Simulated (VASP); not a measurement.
# H4RuCl (F-43m) in VASP: a series of runs, part 2 of 2

VASP 6.6.1. The steps go on from the part before.

## (3) Single point, PBE, collinear spin, ferromagnetic start

This run uses another cell than the first one, of 11.89 Å³/atom.

Input file INCAR:

```
SYSTEM = H4RuCl
ALGO     = Normal         ! electronic algorithm
EDIFF    = 1E-6           ! SCF threshold, eV
ENCUT    = 500            ! plane-wave cutoff, eV
GGA      = PE             ! functional
GGA_COMPAT= .False.      
ISIF     = 2              ! what is computed and relaxed
ISMEAR   = 0              ! smearing method
ISPIN    = 2              ! spin polarisation
LASPH    = .True.         ! aspherical terms in the spheres
LCHARG   = .False.        ! write CHGCAR
LMAXMIX  = 4              ! l up to which the mixer works
LORBIT   = 11             ! projections on sites
LREAL    = .False.        ! projectors in reciprocal space
LWAVE    = .False.        ! write WAVECAR
MAGMOM   = 0 0 0 0 1 0    ! initial moments
NBANDS   = 26             ! bands
NELM     = 200            ! most SCF steps
PREC     = Accurate       ! precision mode
SIGMA    = 0.1            ! smearing width, eV
```

Input file KPOINTS:

```
k-points
0
Gamma
  4 4 4
  0 0 0
```

Input file POSCAR:

```
H4RuCl
1.0
    0.0000000000      3.2917681000      3.2917681000
    3.2917681000      0.0000000000      3.2917681000
    3.2917681000      3.2917681000      0.0000000000
H Ru Cl
4 1 1
Direct
    0.1238990400      0.6253669900      0.6253669900
    0.6253669900      0.6253669900      0.6253669900
    0.6253669900      0.6253669900      0.1238990400
    0.6253669900      0.1238990400      0.6253669900
    0.0000000000      0.0000000000      0.0000000000
    0.2500000000      0.2500000000      0.2500000000
```

Potentials or basis: VASP PAW PBE potentials, release 64 (H, Ru_pv, Cl).

Run with:

```
cat potpaw_PBE.64/H/POTCAR potpaw_PBE.64/Ru_pv/POTCAR potpaw_PBE.64/Cl/POTCAR > POTCAR
mpirun -np 1 vasp_std > vasp.out
```

OUTCAR:

```text
SYSTEM = H4RuCl
   EDIFF = 1E-6
   ENCUT = 500
   GGA = PE
   ISIF = 2
   ISMEAR = 0
   ISPIN = 2
   LASPH = .True.
   LORBIT = 11
   LREAL = .False.
   NELM = 200
   PREC = Accurate

 ion  position               nearest neighbor table
   1  0.124  0.625  0.625-
   2  0.625  0.625  0.625-
   3  0.625  0.625  0.124-
   4  0.625  0.124  0.625-
   5  0.000  0.000  0.000-   6 2.85   6 2.85   6 2.85   6 2.85
   6  0.250  0.250  0.250-   5 2.85   5 2.85   5 2.85   5 2.85

  LATTYP: Found a face centered cubic cell.
 ALAT       =     6.5835362000

  Lattice vectors:

 A1 = (   0.0000000000,   3.2917681000,   3.2917681000)
 A2 = (   3.2917681000,   0.0000000000,   3.2917681000)
 A3 = (   3.2917681000,   3.2917681000,   0.0000000000)

Analysis of symmetry for initial positions (statically):
=====================================================================
 Subroutine PRICEL returns:
 Original cell was already a primitive cell.

 Routine SETGRP: Setting up the symmetry group for a
 face centered cubic supercell.

 Subroutine GETGRP returns: Found 24 space group operations
 (whereof 24 operations were pure point group operations)
 out of a pool of 48 trial point group operations.

The static configuration has the point symmetry T_d .

Analysis of symmetry for dynamics (positions and initial velocities):
=====================================================================
 Subroutine PRICEL returns:
 Original cell was already a primitive cell.

 Routine SETGRP: Setting up the symmetry group for a
 face centered cubic supercell.

 Subroutine GETGRP returns: Found 24 space group operations
 (whereof 24 operations were pure point group operations)
 out of a pool of 48 trial point group operations.

The dynamic configuration has the point symmetry T_d .

Analysis of structural, dynamic, and magnetic symmetry:
[... 159 lines left out ...]

 k-point     1 :       0.0000    0.0000    0.0000
  band No.  band energies     occupation
      1     -41.0111      1.00000
      2     -41.0111      1.00000
      3     -41.0111      1.00000
      4     -13.4228      1.00000
      5      -2.5952      1.00000
      6      -2.2292      1.00000
[... 205 lines left out ...]
     23      13.4424      0.00000
     24      14.3442      0.00000
 Fermi energy:         2.3082316301

 spin component 2

 k-point     1 :       0.0000    0.0000    0.0000
  band No.  band energies     occupation
      1     -39.5046      1.00000
      2     -39.5046      1.00000
      3     -39.5046      1.00000
      4     -13.4488      1.00000
      5      -3.3880      1.00000
      6      -1.9871      1.00000
[... 205 lines left out ...]
     23      14.3197      0.00000
     24      14.5544      0.00000
 [bands above 24 left out]

------------------------ aborting loop because EDIFF is reached ----------------------------------------

  FORCE on cell =-STRESS in cart. coord.  units (eV):
  Direction    XX          YY          ZZ          XY          YZ          ZX
  --------------------------------------------------------------------------------------
  -------------------------------------------------------------------------------------
  Total       -7.3622003     -7.3622003     -7.3622003      0.0000000     -0.0000000     -0.0000000
  in kB     -165.3485985   -165.3485985   -165.3485985      0.0000000     -0.0000000     -0.0000000
  external PRESSURE =    -165.3485985 kB  Pullay stress =       0.0000000 kB

 VOLUME and BASIS-vectors are now :
 -----------------------------------------------------------------------------
  energy-cutoff  :      500.00
  volume of cell :       71.34
      direct lattice vectors                 reciprocal lattice vectors
     0.000000000  3.291768100  3.291768100    -0.151894054  0.151894054  0.151894054
     3.291768100  0.000000000  3.291768100     0.151894054 -0.151894054  0.151894054
     3.291768100  3.291768100  0.000000000     0.151894054  0.151894054 -0.151894054

 POSITION                                       TOTAL-FORCE (eV/Angst)
 -----------------------------------------------------------------------------------
      4.11713      2.46641      2.46641         0.176581     -0.176581     -0.176581
      4.11713      4.11713      4.11713         0.176581      0.176581      0.176581
      2.46641      2.46641      4.11713        -0.176581     -0.176581      0.176581
      2.46641      4.11713      2.46641        -0.176581      0.176581     -0.176581
      0.00000      0.00000      0.00000        -0.000000      0.000000      0.000000
      1.64588      1.64588      1.64588        -0.000000      0.000000      0.000000
 -----------------------------------------------------------------------------------
    total drift:                               -0.000001     -0.000001     -0.000001

  FREE ENERGIE OF THE ION-ELECTRON SYSTEM (eV)
  ---------------------------------------------------
  free  energy   TOTEN  =       -15.1566287781 eV

  energy  without entropy=      -15.1277822002  energy(sigma->0) =      -15.14220549

 total charge

# of ion       s       p       d       tot
------------------------------------------
    1        0.356   0.004   0.000   0.360
    2        0.356   0.004   0.000   0.360
    3        0.356   0.004   0.000   0.360
    4        0.356   0.004   0.000   0.360
    5        0.141   6.049   5.839  12.029
    6        1.636   3.340   0.000   4.976
--------------------------------------------------
tot          3.203   9.404   5.839  18.446

 magnetization (x)

# of ion       s       p       d       tot
------------------------------------------
    1       -0.128  -0.000   0.000  -0.129
    2       -0.128  -0.000   0.000  -0.129
    3       -0.128  -0.000   0.000  -0.129
    4       -0.128  -0.000   0.000  -0.129
    5        0.017   0.010   1.956   1.983
    6        0.004  -0.021   0.000  -0.017
--------------------------------------------------
tot         -0.493  -0.013   1.956   1.450
```

OSZICAR:

```text
N       E                     dE             d eps       ncg     rms          rms(c)
DAV:   1     0.141943603246E+03    0.14194E+03   -0.12607E+04   920   0.834E+02
[... 12 lines left out ...]
DAV:  14    -0.151562885833E+02   -0.12032E-02   -0.26647E-03   940   0.147E-01    0.106E-01
DAV:  15    -0.151565593544E+02   -0.27077E-03   -0.32447E-03  1036   0.119E-01    0.796E-02
DAV:  16    -0.151566191970E+02   -0.59843E-04   -0.22261E-04   938   0.521E-02    0.372E-02
DAV:  17    -0.151566153262E+02    0.38708E-05   -0.12810E-04   906   0.345E-02    0.310E-02
DAV:  18    -0.151566264821E+02   -0.11156E-04   -0.11699E-05   874   0.165E-02    0.124E-02
DAV:  19    -0.151566284661E+02   -0.19840E-05   -0.13619E-05   938   0.101E-02    0.269E-03
DAV:  20    -0.151566287781E+02   -0.31200E-06   -0.27572E-06   700   0.455E-03
   1 F= -.15156629E+02 E0= -.15142205E+02  d E =-.288466E-01  mag=     0.9630
```

stdout:

```text
POSCAR found type information on POSCAR H RuCl
 POSCAR found :  3 types and       6 ions
 scaLAPACK will be used
 LDA part: xc-table for (Slater+PW92), standard interpolation
 POSCAR, INCAR and KPOINTS ok, starting setup
 FFT: planning ... GRIDC
 FFT: planning ... GRID_SOFT
 FFT: planning ... GRID
 WAVECAR not read
 entering main loop
```

Wall time 66 s (1 thread of Intel Xeon 8481C, shared host); peak memory 0.24 GiB.

What came out:

```yaml
Free_energy: -15.1566 eV
Pressure: -16.5 GPa
Largest_force: 0.306 eV/Å
Band_gap_on_the_k_mesh: zero (filled and empty bands overlap)
Net_moment: 0.96 μB per cell
Site_moments: H -0.13; Ru +1.98; Cl -0.02 μB
Valence_electrons_inside_the_program's_atomic_spheres: H 0.36; Ru 12.03; Cl 4.98
```

Forces on the atoms (eV/Å):
```
H    0.177 -0.177 -0.177
H    0.177  0.177  0.177
H   -0.177 -0.177  0.177
H   -0.177  0.177 -0.177
Ru   0.000  0.000  0.000
Cl   0.000  0.000  0.000
```

Levels at points of the mesh, in eV from the Fermi level:
Spin up:
| k point | band 9 | band 10 | band 11 | band 12 | band 13 | band 14 | band 15 | band 16 | band 17 | band 18 |
| --- | --- | --- | --- | --- | --- | --- | --- | --- | --- | --- |
| (0.00, 0.00, 0.00) | -1.85 | -1.85 | -0.84 | -0.84 | -0.84 | 1.38 | 1.38 | 1.38 | 5.64 | 6.03 |
| (0.50, 0.00, 0.00) | -2.11 | -1.96 | -1.96 | -1.25 | -1.25 | -0.08 | 1.54 | 1.54 | 4.41 | 7.20 |
| (0.50, 0.50, 0.00) | -2.02 | -1.70 | -1.70 | -1.67 | -0.79 | 0.31 | 1.67 | 1.67 | 2.81 | 8.59 |
Spin down:
```tsv
k point	band 9	band 10	band 11	band 12	band 13	band 14	band 15	band 16
(0.00, 0.00, 0.00)	-0.67	-0.67	-0.56	-0.56	-0.56	1.11	1.11	1.11
(0.50, 0.00, 0.00)	-1.98	-1.48	-1.48	-0.09	-0.09	0.52	1.25	1.25
(0.50, 0.50, 0.00)	-1.86	-0.65	-0.65	-0.42	0.34	0.57	0.93	0.93
```

Caveat: the k points lie up to 0.41 Å⁻¹ apart, too coarse for converged energies and pressures of a metal.
